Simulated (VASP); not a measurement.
Input of a VASP 6.6.1 run:

The input INCAR:

```
SYSTEM = Ba6B
ALGO = All
EDIFF = 1E-6
ENCUT = 640
GGA = PE
GGA_COMPAT = .FALSE.
ISEARCH = 1
ISIF = 2
ISMEAR = 0
KPAR = 4
LASPH = .TRUE.
LCHARG = .FALSE.
LREAL = .FALSE.
LWAVE = .FALSE.
NBANDS = 40
NELM = 300
PREC = Accurate
SIGMA = 0.1
```

KPOINTS

```
k-points
0
G
  4 4 4
  0 0 0
```

The input POSCAR:

```
Ba6B
1.0
    6.4099054000      0.0000000000      0.0000000000
    0.0000000000      6.4099054000      0.0000000000
    0.0000000000      0.0000000000      6.4099054000
Ba B
6 1
Direct
    0.2099999900      0.5000000000      0.5000000000
    0.5000000000      0.2099999900      0.5000000000
    0.7900000100      0.5000000000      0.5000000000
    0.5000000000      0.7900000100      0.5000000000
    0.5000000000      0.5000000000      0.2099999900
    0.5000000000      0.5000000000      0.7900000100
    0.0000000000      0.0000000000      0.0000000000
```

Potentials or basis: VASP PAW PBE potentials, release 64 (Ba_sv, B).

Command:

```sh
$ cat potpaw_PBE.64/Ba_sv/POTCAR potpaw_PBE.64/B/POTCAR > POTCAR
$ mpirun -np 4 vasp_std > vasp.out
```

Question: Predict the largest force.

Answer: 11.267 eV/Å.

Question: Estimate the pressure.

Answer: 42.8 GPa.

Question: Predict the band gap on the k mesh.

Answer: Zero (an odd number of electrons rules out a gap without spin polarisation).

Forces on the atoms (eV/Å):
```
Ba  -11.267   0.000   0.000
Ba    0.000 -11.267   0.000
Ba   11.267   0.000   0.000
Ba    0.000  11.267   0.000
Ba    0.000   0.000 -11.267
Ba    0.000   0.000  11.267
B     0.000   0.000   0.000
```

Caveat: the cell stands under pressure; spin-orbit coupling is left out, which moves the levels of the heavy elements; forces of over 1 eV/Å act on the atoms, so gaps and moduli don't describe the material at rest.

Cost: the PBE single point behind this (7 atoms in its input) took 3.1 min of wall time on 4 MPI ranks of Intel Xeon Platinum 8259CL (Skylake/Cascade Lake). The host was shared with other jobs.
